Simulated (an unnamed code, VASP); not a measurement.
# Zr3ZnN2 in VASP and in the unnamed code

```
Zr Zn N
1.0
     2.93225   -5.82059    0.00000
     2.93225    5.82059    0.00000
     0.00000    0.00000    3.12186
Zr Zn N
3 1 2
Direct
  0.77518 0.22482 0.00000
  0.22482 0.77518 0.00000
  0.50000 0.50000 0.50000
  0.00000 0.00000 0.00000
  0.50000 0.00000 0.50000
  0.00000 0.50000 0.50000
```

Change from the starting cell: species swapped into the LaAl2Cu3 type (Cmmm, No. 65).

Alike in both runs: task relaxation of cell and atoms; functional PBE; k mesh 4 × 4 × 6; occupations gaussian, width 0.1 eV; no spin polarisation.

|  | VASP | unnamed code |
| --- | --- | --- |
| version | VASP 6.6.1 | unnamed code |
| potentials or method | VASP PAW PBE potentials, release 64 (Zr_sv, Zn, N) | scalar-relativistic, plane waves, PAW |
| plane-wave cutoff (eV) | 600 | 420 |
| valence electrons in the cell | 58 | 58 |

The unnamed code gave:

- gap on the k mesh at the Fermi level, each at its own relaxed structure (eV): none
- relaxed volume (Å³/atom): 18.05
- relaxed length of the cell vector where the two differ most in proportion (Å): 6.781

**Question.** Estimate VASP's values.

**Answer.** gap on the k mesh at the Fermi level, each at its own relaxed structure (eV): none; relaxed volume (Å³/atom): 18.15; relaxed length of the cell vector where the two differ most in proportion (Å): 6.836.

A gap of «none» marks a metal or a gap that the smearing closes.

Cost of the runs:

|  | VASP | unnamed code |
| --- | --- | --- |
| wall time | not given | 55 s |
| run on | 1 core | 1 thread |
| processor | virtual AMD Turin | Arm Neoverse V1 |
| launch command | `mpirun -np 1 vasp_std > vasp.out` | `dft run input.yaml --threads 1 --pin off --max-ram 2560MiB --backend cpu --events-out ev --progress --plain --runs-dir out` |

Each time is that of a single run on a host shared with other jobs, which can slow it. The unnamed code's time covers its whole relaxation, of 7 steps. The unnamed code was a development build.
